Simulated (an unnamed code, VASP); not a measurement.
# One calculation of V, two programs

File INCAR:

```
SYSTEM = V
ALGO = Normal
EDIFF = 1E-6
ENCUT = 520
ISIF = 2
ISMEAR = -1
ISPIN = 2
LASPH = .True.
LCHARG = .False.
LMAXMIX = 4
LORBIT = 11
LREAL = .False.
LWAVE = .False.
MAGMOM = 1
NBANDS = 16
NELM = 150
PREC = Accurate
SIGMA = 0.05
```

KPOINTS

```
k-points
0
Gamma
  25 25 25
  0 0 0
```

The input POSCAR:

```
V
1.0
   -1.5011357299      1.5011357299      1.5011357299
    1.5011357299     -1.5011357299      1.5011357299
    1.5011357299      1.5011357299     -1.5011357299
V
1
Direct
    0.0000000000      0.0000000000      0.0000000000
```

Input for the unnamed code:

```yaml
crystal:
  lattice:
    - [-1.5011357299, 1.5011357299, 1.5011357299]
    - [1.5011357299, -1.5011357299, 1.5011357299]
    - [1.5011357299, 1.5011357299, -1.5011357299]
  atoms:
    - { symbol: V, position: [0.0, 0.0, 0.0], spin: 1.0 }
hamiltonian:
  xc: lda
  pseudopotentials:
    kind: paw
    paw:
      V: "pseudopotentials/V.paw"
basis:
  ecutwfc: 420
  fft_grid_basis: typed
kpoints:
  mp_grid: { grid: [25, 25, 25], shift: [0, 0, 0] }
magnetization:
  spin_polarized: true
scf:
  occupations: { method: fermi_dirac, width: 0.05 }
output:
  stress: true
```

Alike in both runs: task single point; functional LDA; k mesh 25 × 25 × 25; occupations fermi-dirac, width 0.05 eV; collinear spin.

|  | VASP | unnamed code |
| --- | --- | --- |
| version | VASP 6.6.1 | unnamed code |
| potentials or method | VASP PAW LDA potentials, release 64 (V_sv), cutoff 520 eV | plane waves (420 eV) with PAW, scalar-relativistic |
| valence electrons in the cell | 13 | 13 |

|  | VASP | unnamed code | unnamed code less VASP |
| --- | --- | --- | --- |
| pressure (GPa) | -13.6 | -14.0 | -0.39 |
| net moment per atom (μB) | 0.00 | 0.00 | -0.001 |

LDA's correlation is that of Perdew and Zunger in VASP and of Perdew and Wang (1992) in the unnamed code. The unnamed code's warnings: seeded moment not kept.
